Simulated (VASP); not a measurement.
# Al32O (a cell with a defect) in VASP: single point with LDA

Aim: the single point of Al32O (a cell with a defect) with LDA.

All numbers are computed with VASP 6.6.1; they aren't measurements. Logs are shortened: lines on timing, memory, paths and dates and some standing lists are left out, and cuts for length are marked.

## (1) The cell of the first run

The cell holds a defect, 33 atoms: a = 8.100 Å, b = 8.100 Å, c = 8.100 Å, α = 90.00°, β = 90.00°, γ = 90.00°.

## (2) Single point, LDA

Input file INCAR:

```
SYSTEM = Al32O
ALGO = Normal ; EDIFF = 1E-6
ENCUT = 520 ; GGA = CA
ISIF = 2 ; ISMEAR = -1
LASPH = .TRUE. ; LCHARG = .FALSE.
LREAL = Auto ; LWAVE = .FALSE.
NBANDS = 73 ; NELM = 100
PREC = Accurate ; SIGMA = 0.05
```

Input file KPOINTS:

```
k-points
0
G
  3 3 3
  0 0 0
```

Input file POSCAR:

```
Al32O
1.0
    8.1000000000      0.0000000000      0.0000000000
    0.0000000000      8.1000000000      0.0000000000
    0.0000000000      0.0000000000      8.1000000000
Al O
32 1
Direct
    0.4994601235      0.0043164198     -0.0028448148
    0.7459364198      0.2507191358     -0.0028277778
    0.7568317284     -0.0066193827      0.2333972840
    0.0109813580     -0.0026811111      0.0027744444
    0.2538314815      0.2499264198      0.0005344444
    0.5002729630      0.4963664198      0.0005497531
    0.7529370370      0.7392550617      0.0027674074
    0.2526160494      0.0033290123      0.2545834568
    0.4965266667      0.2536020988      0.2546959259
    0.7469217284      0.4976132099      0.2545466667
    0.4956274074     -0.0349648148      0.4951102469
    0.7850071605      0.2545493827      0.4951101235
    0.7633719753     -0.0131748148      0.7687018519
   -0.0012498765      0.4993155556      0.0010177778
    0.2508949383      0.7515018519      0.0010209877
    0.0014687654      0.2477634568      0.2387086420
    0.2487528395      0.5014518519      0.2466261728
    0.5024401235      0.7487403704      0.2386145679
   -0.0002807407     -0.0058153086      0.5007681481
    0.2317024691      0.2566559259      0.4987518519
    0.4934783951      0.5186874074      0.4987376543
    0.7561166667      0.7505392593      0.5007807407
    0.2487760494      0.0033338272      0.7463687654
    0.4966344444      0.2534904938      0.7378898765
    0.7469292593      0.5015212346      0.7464219753
    0.0034530864      0.7467967901      0.2477307407
    0.0037111111      0.5081028395      0.5015385185
    0.2420096296      0.7465280247      0.5015514815
   -0.0009209877      0.2479623457      0.7597535802
    0.2505418519      0.4996582716      0.7526413580
    0.5022377778      0.7511841975      0.7598286420
    0.0057781481      0.7444523457      0.7541758025
    0.5907886420      0.1592995062      0.5490027160
```

Potentials or basis: VASP PAW LDA potentials, release 64 (Al, O).

Command:

```sh
$ cat potpaw_LDA.64/Al/POTCAR potpaw_LDA.64/O/POTCAR > POTCAR
$ mpirun -np 1 vasp_std > vasp.out
```

OUTCAR:

```text
SYSTEM = Al32O
   EDIFF = 1E-6
   ENCUT = 520
   GGA = CA
   ISIF = 2
   ISMEAR = -1
   LASPH = .TRUE.
   LREAL = Auto
   NELM = 100
   PREC = Accurate

 ion  position               nearest neighbor table
   1  0.499  0.004  0.997-  31 2.81   5 2.81   2 2.82  13 2.83   3 2.83  18 2.85  15 2.87  23 2.87
                             8 2.89   9 2.90  24 2.91   7 2.97
   2  0.746  0.251  0.997-  29 2.81   6 2.81   1 2.82  13 2.83   3 2.83  16 2.85  14 2.87  25 2.87
                            10 2.89   9 2.90  24 2.91   4 2.97
   3  0.757  0.993  0.233-   7 2.78   4 2.78  26 2.83   2 2.83   1 2.83  16 2.86  18 2.86  22 2.93
                            19 2.93   9 2.99  12 3.00  11 3.00
   4  0.011  0.997  0.003-  13 2.76   3 2.78  15 2.78  16 2.79   8 2.83  29 2.83  23 2.83   5 2.84
                            26 2.84  32 2.87   7 2.96   2 2.97
   5  0.254  0.250  0.001-  16 2.81   1 2.81   6 2.82   4 2.84  29 2.84   9 2.85  30 2.85  17 2.85
                             8 2.87  23 2.87  14 2.89  24 2.90
   6  0.500  0.496  0.001-  18 2.81   2 2.81   5 2.82   7 2.84  31 2.84   9 2.85  30 2.85  17 2.85
                            10 2.87  25 2.87  15 2.89  24 2.90
   7  0.753  0.739  0.003-  13 2.76   3 2.78  14 2.78  18 2.79  10 2.83  31 2.83  25 2.83  26 2.84
                             6 2.84  32 2.87   4 2.96   1 2.97
   8  0.253  0.003  0.255-  11 2.79   4 2.83   9 2.83  16 2.84  20 2.85  19 2.86   5 2.87  28 2.89
                             1 2.89  18 2.89  15 2.89  26 2.90
   9  0.497  0.254  0.255-  33 2.62   8 2.83  10 2.83  17 2.84   5 2.85   6 2.85   1 2.90   2 2.90
[... 32 lines left out ...]
                            27 2.87  32 2.88  29 2.90  14 2.90
  26  0.003  0.747  0.248-  17 2.81  28 2.82  27 2.82   3 2.83  15 2.83  14 2.83   4 2.84   7 2.84
                            22 2.87  19 2.87   8 2.90  10 2.90
  27  0.004  0.508  0.502-  12 2.71  28 2.73  20 2.75  32 2.80  22 2.81  26 2.82  30 2.85  17 2.86
                            25 2.87  10 2.89  29 2.97  16 3.00
  28  0.242  0.747  0.502-  11 2.71  27 2.73  21 2.75  32 2.80  19 2.81  26 2.82  30 2.85  17 2.86
                            23 2.87   8 2.89  31 2.97  18 3.00
  29  0.999  0.248  0.760-  12 2.76   2 2.81  14 2.82   4 2.83  20 2.83  23 2.83   5 2.84  13 2.85
                            30 2.88  25 2.90  19 2.94  27 2.97
  30  0.251  0.500  0.753-  32 2.80  24 2.82   5 2.85   6 2.85  21 2.85  20 2.85  27 2.85  28 2.85
                            14 2.86  15 2.87  29 2.88  31 2.88
  31  0.502  0.751  0.760-  11 2.76   1 2.81  15 2.82   7 2.83  21 2.83  25 2.83   6 2.84  13 2.85
                            30 2.88  23 2.90  22 2.94  28 2.97
  32  0.006  0.744  0.754-  13 2.78  28 2.80  27 2.80  30 2.80  15 2.82  14 2.82   7 2.87   4 2.87
                            25 2.88  23 2.88  22 2.88  19 2.88
  33  0.591  0.159  0.549-  12 1.81  11 1.81  24 1.87   9 2.62  13 2.66

  LATTYP: Found a simple cubic cell.
 ALAT       =     8.1000000000

  Lattice vectors:

 A1 = (   8.1000000000,   0.0000000000,   0.0000000000)
 A2 = (   0.0000000000,   8.1000000000,   0.0000000000)
 A3 = (   0.0000000000,   0.0000000000,   8.1000000000)

Analysis of symmetry for initial positions (statically):
[... 191 lines left out ...]
   ISMEAR =    -1;   SIGMA  =   0.05  broadening in eV -4-tet -1-fermi 0-gaus
   EFERMI_NEDOS =   21; number of points for ismear=-14 and -15
   IALGO  =     38    algorithm
   IMIX   =      4    mixing-type and parameters
     AMIX     =   0.40;   BMIX     =  1.00
     AMIX_MAG =   1.60;   BMIX_MAG =  1.00
  volume/ion in A,a.u.               =      16.10       108.68
  Fermi-wavevector in a.u.,A,eV,Ry     =   0.944329  1.784523 12.133087  0.891757
  Thomas-Fermi vector in A             =   2.072123
   LORBIT       =      0    0 simple, 1 ext, 2 COOP (PROOUT), +10 PAW based schemes
   GGA     = CA    functional components
   LHFCALC =     F    Hartree Fock is set to
   AEXX    =    0.0000 exact exchange contribution
   IVDW    =     0    specifies the selected vdW correction
   LEPSILON=     F    determine dielectric tensor
   LRPA    =     F    only Hartree local field effects (RPA)
 non-spin polarized calculation
  energy-cutoff  :      520.00
  volume of cell :      531.44
 maximum number of plane-waves:     14358
   NGX = 31   NGY = 31   NGZ = 31

 number of electron     101.9999994 magnetization

 Free energy of the ion-electron system (eV)
  ---------------------------------------------------
  ext. energy  EPLUGINS =         0.00000000
  ---------------------------------------------------
  free energy    TOTEN  =      -143.26622006 eV

  energy without entropy =     -143.19205673  energy(sigma->0) =     -143.22913839

 E-fermi :   7.7611     XC(G=0): -10.3884

 val. band max:        7.7603854192   @ k =   0.0000   0.3333   0.3333
 cond. band min:       7.7783860235   @ k =   0.3333   0.0000   0.3333
 fundamental gap:      0.0180006043
 Fermi energy:         7.7611377193

 k-point     1 :       0.0000    0.0000    0.0000
  band No.  band energies     occupation
      1     -12.8508      2.00000
      2      -3.1565      2.00000
      3      -1.4294      2.00000
      4      -1.2665      2.00000
      5      -1.1584      2.00000
      6      -1.0799      2.00000
[... 913 lines left out ...]
     62       9.5867      0.00000
     63       9.6053      0.00000
 [bands above 63 left out]

------------------------ aborting loop because EDIFF is reached ----------------------------------------

  FORCE on cell =-STRESS in cart. coord.  units (eV):
  Direction    XX          YY          ZZ          XY          YZ          ZX
  --------------------------------------------------------------------------------------
  -------------------------------------------------------------------------------------
  Total       -6.1347604     -6.1439490     -7.5094080     -0.6320945     -0.1978623      0.1930935
  in kB      -18.4949487    -18.5226502    -22.6392078     -1.9056255     -0.5965112      0.5821343
  external PRESSURE =     -19.8856022 kB  Pullay stress =       0.0000000 kB

 VOLUME and BASIS-vectors are now :
 -----------------------------------------------------------------------------
  energy-cutoff  :      520.00
  volume of cell :      531.44
      direct lattice vectors                 reciprocal lattice vectors
     8.100000000  0.000000000  0.000000000     0.123456790  0.000000000  0.000000000
     0.000000000  8.100000000  0.000000000     0.000000000  0.123456790  0.000000000
     0.000000000  0.000000000  8.100000000     0.000000000  0.000000000  0.123456790

 POSITION                                       TOTAL-FORCE (eV/Angst)
 -----------------------------------------------------------------------------------
      4.04563      0.03496      8.07696        -0.000153     -0.016232     -0.057751
      6.04209      2.03082      8.07709         0.015632      0.001378     -0.058745
      6.13034      8.04638      1.89052        -0.060831      0.061015      0.026097
      0.08895      8.07828      0.02247        -0.009037      0.001659      0.021797
      2.05604      2.02440      0.00433        -0.033415      0.001269     -0.008964
      4.05221      4.02057      0.00445        -0.000110      0.032053     -0.009982
[... 25 lines left out ...]
      0.04680      6.03006      6.10882         0.013675     -0.014149     -0.005013
      4.78539      1.29033      4.44692         0.163337     -0.159586      0.712546
 -----------------------------------------------------------------------------------
    total drift:                                0.000402      0.001852     -0.008248

  FREE ENERGIE OF THE ION-ELECTRON SYSTEM (eV)
  ---------------------------------------------------
  free  energy   TOTEN  =      -143.2662200560 eV

  energy  without entropy=     -143.1920567306  energy(sigma->0) =     -143.22913839
```

stdout:

```text
POSCAR found type information on POSCAR AlO
 POSCAR found :  2 types and      33 ions
 scaLAPACK will be used
 LDA part: xc-table for (Slater(with rela. corr.)+CA(PZ))
 , standard interpolation
 POSCAR, INCAR and KPOINTS ok, starting setup
 FFT: planning ... GRIDC
 FFT: planning ... GRID_SOFT
 FFT: planning ... GRID
 WAVECAR not read
 entering main loop
```

Run time: 15 min. Hardware: 1 thread of Intel Xeon (Emerald Rapids), shared host; peak memory 0.58 GiB.

Results:

* Free energy: -143.2662 eV
* Pressure: -2.0 GPa
* Largest force: 0.748 eV/Å
* Band gap on the k mesh: zero (bands 51 and 52 overlap by 0.33 eV)

Forces in eV/Å, atoms in the order of the input:
```
Al   0.000 -0.016 -0.058
Al   0.016  0.001 -0.059
Al  -0.061  0.061  0.026
Al  -0.009  0.002  0.022
Al  -0.033  0.001 -0.009
Al   0.000  0.032 -0.010
Al  -0.002  0.009  0.022
Al   0.013 -0.014 -0.019
Al  -0.036  0.041 -0.247
Al   0.012 -0.015 -0.017
Al  -0.047  0.027 -0.108
Al  -0.026  0.050 -0.108
Al   0.037 -0.035 -0.035
Al   0.005 -0.005 -0.005
Al   0.005 -0.005 -0.004
Al   0.023  0.002 -0.002
Al  -0.029  0.029 -0.025
Al  -0.001 -0.023 -0.001
Al   0.003  0.016 -0.005
Al   0.067 -0.006 -0.038
Al   0.010 -0.071 -0.037
Al  -0.015 -0.006 -0.006
Al  -0.041 -0.013  0.000
Al  -0.049  0.053  0.138
Al   0.010  0.036 -0.003
Al  -0.022  0.021  0.002
Al  -0.001 -0.016  0.005
Al   0.016 -0.001  0.005
Al  -0.014  0.005 -0.056
Al  -0.003  0.004 -0.019
Al  -0.004  0.011 -0.056
Al   0.014 -0.014 -0.005
O    0.163 -0.160  0.713
```

Levels at points of the mesh, in eV from the Fermi level:
```csv
k point,band 47,band 48,band 49,band 50,band 51,band 52,band 53,band 54,band 55,band 56
"(0.00, 0.00, 0.00)",-0.53,-0.28,0.11,0.11,0.21,0.28,0.33,0.44,0.84,0.97
```
